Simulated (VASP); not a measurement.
Write the native input for VASP 6.6.1 that does the following.

```yaml
Task: single point
Functional: PBE0
Potentials_or_basis: VASP PAW PBE potentials, release 64 (Rb_sv, Cl)
Cutoff: 400 eV
k_mesh: 6 × 6 × 6
Occupations: fermi-dirac, width 0.02 eV
Spin: no spin polarisation
Dipole_correction: no
Grid_for_exact_exchange_PRECFOCK: Normal
Further_INCAR_settings: ALGO = Normal; EDIFF = 1e-06; NBANDS = 15
Share_of_exact_exchange: 0.25
```

The system is RbCl.

```
CELL_PARAMETERS angstrom
0.00000 3.30642 3.30642
3.30642 0.00000 3.30642
3.30642 3.30642 0.00000
ATOMIC_POSITIONS crystal
Rb 0.00000 0.00000 0.00000
Cl 0.50000 0.50000 0.50000
```

The input as run:

POSCAR

```
RbCl
1.0
    0.0000000000      3.3064195300      3.3064195300
    3.3064195300      0.0000000000      3.3064195300
    3.3064195300      3.3064195300      0.0000000000
Rb Cl
1 1
Direct
    0.0000000000      0.0000000000      0.0000000000
    0.5000000000      0.5000000000      0.5000000000
```

INCAR.step1

```
PREC     = Accurate       # precision mode
ENCUT    = 400            # plane-wave cutoff, eV
EDIFF    = 1E-5           # SCF threshold, eV
ISMEAR   = -1             # smearing method
SIGMA    = 0.02           # smearing width, eV
LREAL    = F              # projectors in reciprocal space
LASPH    = T              # aspherical terms in the spheres
NELM     = 120            # most SCF steps
ALGO     = Normal         # electronic algorithm
ISIF     = 2              # what is computed and relaxed
LWAVE    = T              # write WAVECAR
LCHARG   = F              # write CHGCAR
NBANDS   = 15             # bands
GGA      = PE             # functional
GGA_COMPAT= F
```

INCAR.step2

```
PREC     = Accurate       # precision mode
ENCUT    = 400            # plane-wave cutoff, eV
EDIFF    = 1E-6           # SCF threshold, eV
ISMEAR   = -1             # smearing method
SIGMA    = 0.02           # smearing width, eV
LREAL    = F              # projectors in reciprocal space
LASPH    = T              # aspherical terms in the spheres
NELM     = 120            # most SCF steps
ALGO     = Normal         # electronic algorithm
ISIF     = 2              # what is computed and relaxed
LWAVE    = F              # write WAVECAR
LCHARG   = F              # write CHGCAR
GGA      = PE             # functional
LHFCALC  = T              # exact exchange
AEXX     = 0.25           # exact-exchange fraction
PRECFOCK = Normal       
NBANDS   = 15             # bands
ISTART   = 1            
GGA_COMPAT= F
```

KPOINTS

```
Automatic mesh
0
Gamma
  6 6 6
```

Potentials or basis: VASP PAW PBE potentials, release 64 (Rb_sv, Cl).

Launch:

```console
$ cat potpaw_PBE.64/Rb_sv/POTCAR potpaw_PBE.64/Cl/POTCAR > POTCAR
$ cp INCAR.step1 INCAR
$ mpirun -np 1 vasp_std > vasp.out
$ cp INCAR.step2 INCAR
$ mpirun -np 1 vasp_std > vasp.out
```

It gave:

The pressure is 0.3 GPa and the band gap on the k mesh is 6.99 eV.

Caveat: the PAW data sets were made with another functional, which shifts forces and pressure a little.

It took 27 min on 1 thread of Oxide Virtual Turin-like Processor (shared host), peak memory 0.17 GiB.
